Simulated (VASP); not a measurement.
# CmAs (Fm-3m) in VASP: further runs, part 5 of 7

VASP 6.6.1. Earlier steps stand in the parts before.

## 51. Equation of state, PBE, collinear spin, 26.46 Å³/atom (26.46 Å³/atom)

INCAR reads:

```
PREC     = Accurate       # precision mode
ENCUT    = 460            # plane-wave cutoff, eV
EDIFF    = 0.01           # SCF threshold, eV
ISMEAR   = 0              # smearing method
SIGMA    = 0.05           # smearing width, eV
LREAL    = False          # projectors in reciprocal space
LASPH    = True           # aspherical terms in the spheres
NELM     = 100            # most SCF steps
ALGO     = Normal         # electronic algorithm
ISIF     = 2              # what is computed and relaxed
LWAVE    = False          # write WAVECAR
LCHARG   = False          # write CHGCAR
ISPIN    = 2              # spin polarisation
MAGMOM   = 7 0            # initial moments
LORBIT   = 11             # projections on sites
LMAXMIX  = 6              # l up to which the mixer works
GGA      = PE             # functional
ADDGRID  = False
```

KPOINTS reads:

```
Automatic mesh
0
Gamma
  5 5 5
```

POSCAR reads:

```
CmAs
1.0
    0.0000000000      2.9797147713      2.9797147713
    2.9797147713      0.0000000000      2.9797147713
    2.9797147713      2.9797147713      0.0000000000
Cm As
1 1
Direct
    0.5000000000      0.5000000000      0.5000000000
    0.0000000000      0.0000000000      0.0000000000
```

Potentials or basis: VASP PAW PBE potentials, release 64 (Cm, As).

On the command line:

```console
cat potpaw_PBE.64/Cm/POTCAR potpaw_PBE.64/As/POTCAR > POTCAR
mpirun -np 1 vasp_std > vasp.out
```

Run time: 32 s. Hardware: 1 thread of AMD EPYC 7R13 (Zen 3), shared host; peak memory 0.18 GiB.

No test shows these settings to be converged.

Results:

| Quantity | Value |
| --- | --- |
| Free energy | -25.0776 eV |
| Pressure | 51.8 GPa |
| Net moment | 6.68 μB per cell |
| Site moments | Cm +6.70; As -0.05 μB |
| Valence electrons inside the program's atomic spheres | Cm 16.15; As 2.82 |

Caveat: the k points lie up to 0.37 Å⁻¹ apart; the magnetic or orbital state may not be the lowest; spin-orbit coupling is left out, which moves the levels of the heavy elements.

## 52. Equation of state, PBE, collinear spin, 24.91 Å³/atom (24.91 Å³/atom)

INCAR, as its differences from that of step 51:

```diff
@@ -2,3 +2,3 @@
 ENCUT    = 460            # plane-wave cutoff, eV
-EDIFF    = 0.01           # SCF threshold, eV
+EDIFF    = 0.001          # SCF threshold, eV
 ISMEAR   = 0              # smearing method
```

KPOINTS is that of step 51.

POSCAR reads:

```
CmAs
1.0
    0.0000000000      2.9206949319      2.9206949319
    2.9206949319      0.0000000000      2.9206949319
    2.9206949319      2.9206949319      0.0000000000
Cm As
1 1
Direct
    0.5000000000      0.5000000000      0.5000000000
    0.0000000000      0.0000000000      0.0000000000
```

On the command line:

```console
cat potpaw_PBE.64/Cm/POTCAR potpaw_PBE.64/As/POTCAR > POTCAR
mpirun -np 1 vasp_std > vasp.out
```

It took 42 s on 1 thread of AMD EPYC 7R13 (Zen 3), shared host; peak memory 0.18 GiB.

No test shows these settings to be converged.

What came out:

```yaml
Free_energy: -25.0266 eV
Pressure: 3.7 GPa
Net_moment: 6.89 μB per cell
Site_moments: Cm +6.71; As -0.10 μB
Valence_electrons_inside_the_program's_atomic_spheres: Cm 16.18; As 2.88
```

Caveat: the k points lie up to 0.37 Å⁻¹ apart; the magnetic or orbital state may not be the lowest; spin-orbit coupling is left out, which moves the levels of the heavy elements.

## 53. Equation of state, PBE, collinear spin, 26.46 Å³/atom (26.46 Å³/atom)

INCAR is that of step 52.

KPOINTS is that of step 52.

POSCAR reads:

```
CmAs
1.0
    0.0000000000      2.9797147713      2.9797147713
    2.9797147713      0.0000000000      2.9797147713
    2.9797147713      2.9797147713      0.0000000000
Cm As
1 1
Direct
    0.5000000000      0.5000000000      0.5000000000
    0.0000000000      0.0000000000      0.0000000000
```

On the command line:

```console
cat potpaw_PBE.64/Cm/POTCAR potpaw_PBE.64/As/POTCAR > POTCAR
mpirun -np 1 vasp_std > vasp.out
```

It took 42 s on 1 thread of AMD EPYC 7R13 (Zen 3), shared host; peak memory 0.18 GiB.

No test shows these settings to be converged.

Results:

| Item | Value |
| --- | --- |
| Free energy | -25.0613 eV |
| Pressure | 42.2 GPa |
| Net moment | 6.70 μB per cell |
| Site moments | Cm +6.71; As -0.05 μB |
| Valence electrons inside the program's atomic spheres | Cm 16.14; As 2.83 |

Caveat: the k points lie up to 0.37 Å⁻¹ apart; the magnetic or orbital state may not be the lowest; spin-orbit coupling is left out, which moves the levels of the heavy elements.

## 54. Equation of state, PBE, collinear spin, 24.91 Å³/atom (24.91 Å³/atom)

INCAR, as its differences from that of step 53:

```diff
@@ -2,3 +2,3 @@
 ENCUT    = 460            # plane-wave cutoff, eV
-EDIFF    = 0.001          # SCF threshold, eV
+EDIFF    = 1E-4           # SCF threshold, eV
 ISMEAR   = 0              # smearing method
```

KPOINTS is that of step 53.

POSCAR reads:

```
CmAs
1.0
    0.0000000000      2.9206949319      2.9206949319
    2.9206949319      0.0000000000      2.9206949319
    2.9206949319      2.9206949319      0.0000000000
Cm As
1 1
Direct
    0.5000000000      0.5000000000      0.5000000000
    0.0000000000      0.0000000000      0.0000000000
```

Potentials or basis: VASP PAW PBE potentials, release 64 (Cm, As).

On the command line:

```console
cat potpaw_PBE.64/Cm/POTCAR potpaw_PBE.64/As/POTCAR > POTCAR
mpirun -np 1 vasp_std > vasp.out
```

Wall time 38 s (1 thread of AMD EPYC 7R13 (Zen 3), shared host); peak memory 0.18 GiB.

These settings weren't tested for convergence.

What came out:

| Quantity | Value |
| --- | --- |
| Free energy | -25.0266 eV |
| Pressure | 3.2 GPa |
| Net moment | 6.89 μB per cell |
| Site moments | Cm +6.71; As -0.10 μB |
| Valence electrons inside the program's atomic spheres | Cm 16.18; As 2.88 |

Caveat: the k points lie up to 0.37 Å⁻¹ apart; the magnetic or orbital state may not be the lowest; spin-orbit coupling is left out, which moves the levels of the heavy elements.

## 55. Equation of state, PBE, collinear spin, 26.46 Å³/atom (26.46 Å³/atom)

INCAR is that of step 54.

KPOINTS is that of step 54.

POSCAR reads:

```
CmAs
1.0
    0.0000000000      2.9797147713      2.9797147713
    2.9797147713      0.0000000000      2.9797147713
    2.9797147713      2.9797147713      0.0000000000
Cm As
1 1
Direct
    0.5000000000      0.5000000000      0.5000000000
    0.0000000000      0.0000000000      0.0000000000
```

On the command line:

```console
cat potpaw_PBE.64/Cm/POTCAR potpaw_PBE.64/As/POTCAR > POTCAR
mpirun -np 1 vasp_std > vasp.out
```

It took 54 s on 1 thread of AMD EPYC 7R13 (Zen 3), shared host; peak memory 0.18 GiB.

These settings weren't tested for convergence.

Results:

```
Free energy                                           : -25.0400 eV
Pressure                                              : -1.4 GPa
Band gap on the k mesh                                : zero (filled and empty bands overlap)
Net moment                                            : 7.00 μB per cell
Site moments                                          : Cm +6.75; As -0.08 μB
Valence electrons inside the program's atomic spheres : Cm 16.11; As 2.85
```

Caveat: the k points lie up to 0.37 Å⁻¹ apart, too coarse for converged energies and pressures of a metal; the magnetic or orbital state may not be the lowest; spin-orbit coupling is left out, which moves the levels of the heavy elements.

## 56. Equation of state, PBE, collinear spin, 24.91 Å³/atom (24.91 Å³/atom)

INCAR, as its differences from that of step 55:

```diff
@@ -2,3 +2,3 @@
 ENCUT    = 460            # plane-wave cutoff, eV
-EDIFF    = 1E-4           # SCF threshold, eV
+EDIFF    = 1E-5           # SCF threshold, eV
 ISMEAR   = 0              # smearing method
```

KPOINTS is that of step 55.

POSCAR reads:

```
CmAs
1.0
    0.0000000000      2.9206949319      2.9206949319
    2.9206949319      0.0000000000      2.9206949319
    2.9206949319      2.9206949319      0.0000000000
Cm As
1 1
Direct
    0.5000000000      0.5000000000      0.5000000000
    0.0000000000      0.0000000000      0.0000000000
```

On the command line:

```console
cat potpaw_PBE.64/Cm/POTCAR potpaw_PBE.64/As/POTCAR > POTCAR
mpirun -np 1 vasp_std > vasp.out
```

Wall time 44 s (1 thread of AMD EPYC 7R13 (Zen 3), shared host); peak memory 0.18 GiB.

These settings weren't tested for convergence.

Results:

```
Free energy                                           : -25.0266 eV
Pressure                                              : 2.8 GPa
Net moment                                            : 6.90 μB per cell
Site moments                                          : Cm +6.71; As -0.09 μB
Valence electrons inside the program's atomic spheres : Cm 16.18; As 2.88
```

Caveat: the k points lie up to 0.37 Å⁻¹ apart; the magnetic or orbital state may not be the lowest; spin-orbit coupling is left out, which moves the levels of the heavy elements.

## 57. Equation of state, PBE, collinear spin, 26.46 Å³/atom (26.46 Å³/atom)

INCAR is that of step 56.

KPOINTS is that of step 56.

POSCAR reads:

```
CmAs
1.0
    0.0000000000      2.9797147713      2.9797147713
    2.9797147713      0.0000000000      2.9797147713
    2.9797147713      2.9797147713      0.0000000000
Cm As
1 1
Direct
    0.5000000000      0.5000000000      0.5000000000
    0.0000000000      0.0000000000      0.0000000000
```

Potentials or basis: VASP PAW PBE potentials, release 64 (Cm, As).

On the command line:

```console
cat potpaw_PBE.64/Cm/POTCAR potpaw_PBE.64/As/POTCAR > POTCAR
mpirun -np 1 vasp_std > vasp.out
```

Run time: 55 s. Hardware: 1 thread of AMD EPYC 7R13 (Zen 3), shared host; peak memory 0.18 GiB.

These settings weren't tested for convergence.

Results:

- Free energy: -25.0400 eV
- Pressure: -1.2 GPa
- Band gap on the k mesh: zero (filled and empty bands overlap)
- Net moment: 7.00 μB per cell
- Site moments: Cm +6.75; As -0.08 μB
- Valence electrons inside the program's atomic spheres: Cm 16.11; As 2.86

Caveat: the k points lie up to 0.37 Å⁻¹ apart, too coarse for converged energies and pressures of a metal; the magnetic or orbital state may not be the lowest; spin-orbit coupling is left out, which moves the levels of the heavy elements.

## 58. Equation of state, PBE, collinear spin, 24.91 Å³/atom (24.91 Å³/atom)

INCAR, as its differences from that of step 57:

```diff
@@ -2,3 +2,3 @@
 ENCUT    = 460            # plane-wave cutoff, eV
-EDIFF    = 1E-5           # SCF threshold, eV
+EDIFF    = 1E-6           # SCF threshold, eV
 ISMEAR   = 0              # smearing method
@@ -17,2 +17,2 @@
 GGA      = PE             # functional
-ADDGRID  = False
+ADDGRID  = True
```

KPOINTS is that of step 57.

POSCAR reads:

```
CmAs
1.0
    0.0000000000      2.9206949319      2.9206949319
    2.9206949319      0.0000000000      2.9206949319
    2.9206949319      2.9206949319      0.0000000000
Cm As
1 1
Direct
    0.5000000000      0.5000000000      0.5000000000
    0.0000000000      0.0000000000      0.0000000000
```

On the command line:

```console
cat potpaw_PBE.64/Cm/POTCAR potpaw_PBE.64/As/POTCAR > POTCAR
mpirun -np 1 vasp_std > vasp.out
```

It took 1.7 min on 1 thread of AMD EPYC 7R13 (Zen 3), shared host; peak memory 0.36 GiB.

No test shows these settings to be converged.

Results:

| Item | Value |
| --- | --- |
| Free energy | -25.0266 eV |
| Pressure | 2.6 GPa |
| Net moment | 6.90 μB per cell |
| Site moments | Cm +6.71; As -0.10 μB |
| Valence electrons inside the program's atomic spheres | Cm 16.18; As 2.88 |

Caveat: the k points lie up to 0.37 Å⁻¹ apart; the magnetic or orbital state may not be the lowest; spin-orbit coupling is left out, which moves the levels of the heavy elements.

## 59. Equation of state, PBE, collinear spin, 26.46 Å³/atom (26.46 Å³/atom)

INCAR is that of step 58.

KPOINTS is that of step 58.

POSCAR reads:

```
CmAs
1.0
    0.0000000000      2.9797147713      2.9797147713
    2.9797147713      0.0000000000      2.9797147713
    2.9797147713      2.9797147713      0.0000000000
Cm As
1 1
Direct
    0.5000000000      0.5000000000      0.5000000000
    0.0000000000      0.0000000000      0.0000000000
```

On the command line:

```console
cat potpaw_PBE.64/Cm/POTCAR potpaw_PBE.64/As/POTCAR > POTCAR
mpirun -np 1 vasp_std > vasp.out
```

It took 2 min on 1 thread of AMD EPYC 7R13 (Zen 3), shared host; peak memory 0.35 GiB.

No test shows these settings to be converged.

What came out:

```yaml
Free_energy: -25.0400 eV
Pressure: -1.1 GPa
Band_gap_on_the_k_mesh: zero (filled and empty bands overlap)
Net_moment: 7.00 μB per cell
Site_moments: Cm +6.74; As -0.08 μB
Valence_electrons_inside_the_program's_atomic_spheres: Cm 16.11; As 2.85
```

Caveat: the k points lie up to 0.37 Å⁻¹ apart, too coarse for converged energies and pressures of a metal; the magnetic or orbital state may not be the lowest; spin-orbit coupling is left out, which moves the levels of the heavy elements.

## 60. Equation of state, PBE, collinear spin, 24.91 Å³/atom (24.91 Å³/atom)

INCAR, as its differences from that of step 59:

```diff
@@ -6,3 +6,3 @@
 LREAL    = False          # projectors in reciprocal space
-LASPH    = True           # aspherical terms in the spheres
+LASPH    = False          # aspherical terms in the spheres
 NELM     = 100            # most SCF steps
@@ -17,2 +17,2 @@
 GGA      = PE             # functional
-ADDGRID  = True
+ADDGRID  = False
```

KPOINTS is that of step 59.

POSCAR reads:

```
CmAs
1.0
    0.0000000000      2.9206949319      2.9206949319
    2.9206949319      0.0000000000      2.9206949319
    2.9206949319      2.9206949319      0.0000000000
Cm As
1 1
Direct
    0.5000000000      0.5000000000      0.5000000000
    0.0000000000      0.0000000000      0.0000000000
```

Potentials or basis: VASP PAW PBE potentials, release 64 (Cm, As).

On the command line:

```console
cat potpaw_PBE.64/Cm/POTCAR potpaw_PBE.64/As/POTCAR > POTCAR
mpirun -np 1 vasp_std > vasp.out
```

Run time: 44 s. Hardware: 1 thread of AMD EPYC 7R13 (Zen 3), shared host; peak memory 0.18 GiB.

These settings weren't tested for convergence.

What came out:

| Item | Value |
| --- | --- |
| Free energy | -25.0270 eV |
| Pressure | 2.7 GPa |
| Net moment | 6.90 μB per cell |
| Site moments | Cm +6.71; As -0.10 μB |
| Valence electrons inside the program's atomic spheres | Cm 16.18; As 2.88 |

Caveat: the k points lie up to 0.37 Å⁻¹ apart; the magnetic or orbital state may not be the lowest; spin-orbit coupling is left out, which moves the levels of the heavy elements.

## 61. Equation of state, PBE, collinear spin, 26.46 Å³/atom (26.46 Å³/atom)

INCAR is that of step 60.

KPOINTS is that of step 60.

POSCAR reads:

```
CmAs
1.0
    0.0000000000      2.9797147713      2.9797147713
    2.9797147713      0.0000000000      2.9797147713
    2.9797147713      2.9797147713      0.0000000000
Cm As
1 1
Direct
    0.5000000000      0.5000000000      0.5000000000
    0.0000000000      0.0000000000      0.0000000000
```

On the command line:

```console
cat potpaw_PBE.64/Cm/POTCAR potpaw_PBE.64/As/POTCAR > POTCAR
mpirun -np 1 vasp_std > vasp.out
```

It took 43 s on 1 thread of AMD EPYC 7R13 (Zen 3), shared host; peak memory 0.18 GiB.

No test shows these settings to be converged.

Results:

```yaml
Free_energy: -25.0404 eV
Pressure: -1.1 GPa
Band_gap_on_the_k_mesh: zero (filled and empty bands overlap)
Net_moment: 7.00 μB per cell
Site_moments: Cm +6.75; As -0.08 μB
Valence_electrons_inside_the_program's_atomic_spheres: Cm 16.11; As 2.85
```

Caveat: the k points lie up to 0.37 Å⁻¹ apart, too coarse for converged energies and pressures of a metal; the magnetic or orbital state may not be the lowest; spin-orbit coupling is left out, which moves the levels of the heavy elements.

## 62. Equation of state, PBE, collinear spin, 24.91 Å³/atom (24.91 Å³/atom)

INCAR, as its differences from that of step 61:

```diff
@@ -1,8 +1,8 @@
-PREC     = Accurate       # precision mode
+PREC     = Normal         # precision mode
 ENCUT    = 460            # plane-wave cutoff, eV
-EDIFF    = 1E-6           # SCF threshold, eV
+EDIFF    = 1E-4           # SCF threshold, eV
 ISMEAR   = 0              # smearing method
 SIGMA    = 0.05           # smearing width, eV
-LREAL    = False          # projectors in reciprocal space
-LASPH    = False          # aspherical terms in the spheres
+LREAL    = Auto         
+LASPH    = True           # aspherical terms in the spheres
 NELM     = 100            # most SCF steps
```

KPOINTS is that of step 61.

POSCAR reads:

```
CmAs
1.0
    0.0000000000      2.9206949319      2.9206949319
    2.9206949319      0.0000000000      2.9206949319
    2.9206949319      2.9206949319      0.0000000000
Cm As
1 1
Direct
    0.5000000000      0.5000000000      0.5000000000
    0.0000000000      0.0000000000      0.0000000000
```

On the command line:

```console
cat potpaw_PBE.64/Cm/POTCAR potpaw_PBE.64/As/POTCAR > POTCAR
mpirun -np 1 vasp_std > vasp.out
```

Wall time 31 s (1 thread of AMD EPYC 7R13 (Zen 3), shared host); peak memory 0.14 GiB.

No test shows these settings to be converged.

What came out:

- Free energy: -25.0263 eV
- Pressure: 3.2 GPa
- Net moment: 6.89 μB per cell
- Site moments: Cm +6.71; As -0.10 μB
- Valence electrons inside the program's atomic spheres: Cm 16.18; As 2.88

Caveat: the k points lie up to 0.37 Å⁻¹ apart; the magnetic or orbital state may not be the lowest; spin-orbit coupling is left out, which moves the levels of the heavy elements.

## 63. Equation of state, PBE, collinear spin, 26.46 Å³/atom (26.46 Å³/atom)

INCAR is that of step 62.

KPOINTS is that of step 62.

POSCAR reads:

```
CmAs
1.0
    0.0000000000      2.9797147713      2.9797147713
    2.9797147713      0.0000000000      2.9797147713
    2.9797147713      2.9797147713      0.0000000000
Cm As
1 1
Direct
    0.5000000000      0.5000000000      0.5000000000
    0.0000000000      0.0000000000      0.0000000000
```

Potentials or basis: VASP PAW PBE potentials, release 64 (Cm, As).

On the command line:

```console
cat potpaw_PBE.64/Cm/POTCAR potpaw_PBE.64/As/POTCAR > POTCAR
mpirun -np 1 vasp_std > vasp.out
```

Run time: 40 s. Hardware: 1 thread of AMD EPYC 7R13 (Zen 3), shared host; peak memory 0.14 GiB.

These settings weren't tested for convergence.

What came out:

```yaml
Free_energy: -25.0633 eV
Pressure: 44.7 GPa
Net_moment: 6.69 μB per cell
Site_moments: Cm +6.71; As -0.05 μB
Valence_electrons_inside_the_program's_atomic_spheres: Cm 16.15; As 2.83
```

Caveat: the k points lie up to 0.37 Å⁻¹ apart; the magnetic or orbital state may not be the lowest; spin-orbit coupling is left out, which moves the levels of the heavy elements.

## 64. Equation of state, PBE, collinear spin, 24.91 Å³/atom (24.91 Å³/atom)

INCAR, as its differences from that of step 63:

```diff
@@ -1,7 +1,7 @@
-PREC     = Normal         # precision mode
-ENCUT    = 460            # plane-wave cutoff, eV
-EDIFF    = 1E-4           # SCF threshold, eV
+PREC     = Accurate       # precision mode
+ENCUT    = 340            # plane-wave cutoff, eV
+EDIFF    = 1E-6           # SCF threshold, eV
 ISMEAR   = 0              # smearing method
 SIGMA    = 0.05           # smearing width, eV
-LREAL    = Auto         
+LREAL    = False          # projectors in reciprocal space
 LASPH    = True           # aspherical terms in the spheres
```

KPOINTS reads:

```
Automatic mesh
0
Gamma
  6 6 6
```

POSCAR reads:

```
CmAs
1.0
    0.0000000000      2.9206949319      2.9206949319
    2.9206949319      0.0000000000      2.9206949319
    2.9206949319      2.9206949319      0.0000000000
Cm As
1 1
Direct
    0.5000000000      0.5000000000      0.5000000000
    0.0000000000      0.0000000000      0.0000000000
```

On the command line:

```console
cat potpaw_PBE.64/Cm/POTCAR potpaw_PBE.64/As/POTCAR > POTCAR
mpirun -np 1 vasp_std > vasp.out
```

Wall time 72 s (1 thread of AMD EPYC 7R13 (Zen 3), shared host); peak memory 0.16 GiB.

No test shows these settings to be converged.

What came out:

```yaml
Free_energy: -25.0399 eV
Pressure: 2.4 GPa
Net_moment: 6.93 μB per cell
Site_moments: Cm +6.72; As -0.10 μB
Valence_electrons_inside_the_program's_atomic_spheres: Cm 16.19; As 2.88
```

Caveat: the magnetic or orbital state may not be the lowest; spin-orbit coupling is left out, which moves the levels of the heavy elements.

## 65. Equation of state, PBE, collinear spin, 26.46 Å³/atom (26.46 Å³/atom)

INCAR is that of step 64.

KPOINTS is that of step 64.

POSCAR reads:

```
CmAs
1.0
    0.0000000000      2.9797147713      2.9797147713
    2.9797147713      0.0000000000      2.9797147713
    2.9797147713      2.9797147713      0.0000000000
Cm As
1 1
Direct
    0.5000000000      0.5000000000      0.5000000000
    0.0000000000      0.0000000000      0.0000000000
```

On the command line:

```console
cat potpaw_PBE.64/Cm/POTCAR potpaw_PBE.64/As/POTCAR > POTCAR
mpirun -np 1 vasp_std > vasp.out
```

Run time: 75 s. Hardware: 1 thread of AMD EPYC 7R13 (Zen 3), shared host; peak memory 0.16 GiB.

No test shows these settings to be converged.

What came out:

* Free energy: -25.0538 eV
* Pressure: -1.0 GPa
* Band gap on the k mesh: zero (filled and empty bands overlap)
* Net moment: 6.97 μB per cell
* Site moments: Cm +6.74; As -0.09 μB
* Valence electrons inside the program's atomic spheres: Cm 16.11; As 2.85

Caveat: the magnetic or orbital state may not be the lowest; spin-orbit coupling is left out, which moves the levels of the heavy elements.

(Part 5 of 7 ends here.)
